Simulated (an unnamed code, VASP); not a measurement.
Pd in VASP and in the unnamed code

```
Pd
1.0
     0.00000    2.80890    2.80890
     2.80890    0.00000    2.80890
     2.80890    2.80890    0.00000
Pd
2
Direct
  0.12500 0.12500 0.12500
  0.87500 0.87500 0.87500
```

Alike in both runs: functional LDA; k mesh 10 × 10 × 10; occupations fermi-dirac, width 0.05 eV; collinear spin.

The unnamed code relaxed the structure, and its values are those at the end. VASP's run is a single point on that final structure, the one shown.

```csv
,VASP,unnamed code
version,VASP 6.6.1,unnamed code
potentials or method,"VASP PAW LDA potentials, release 64 (Pd), cutoff 520 eV","plane waves (420 eV) with PAW, scalar-relativistic"
valence electrons in the cell,20,36
```

The unnamed code gave:

```
pressure (GPa)                                                : 0.0
net moment per atom (μB)                                      : 0.43
size of the moment on the site where the two differ most (μB) : 0.41
```

Task: Which values does VASP return?

Result: Pressure (GPa): -0.2; net moment per atom (μB): 0.40; size of the moment on the site where the two differ most (μB): 0.39.

LDA's correlation is that of Perdew and Zunger in VASP and of Perdew and Wang (1992) in the unnamed code. Site moments also hang on the region over which each program counts them. VASP's potentials hold 20 valence electrons a cell and the unnamed code's 36, so a difference there can come from the potentials and not from the codes.
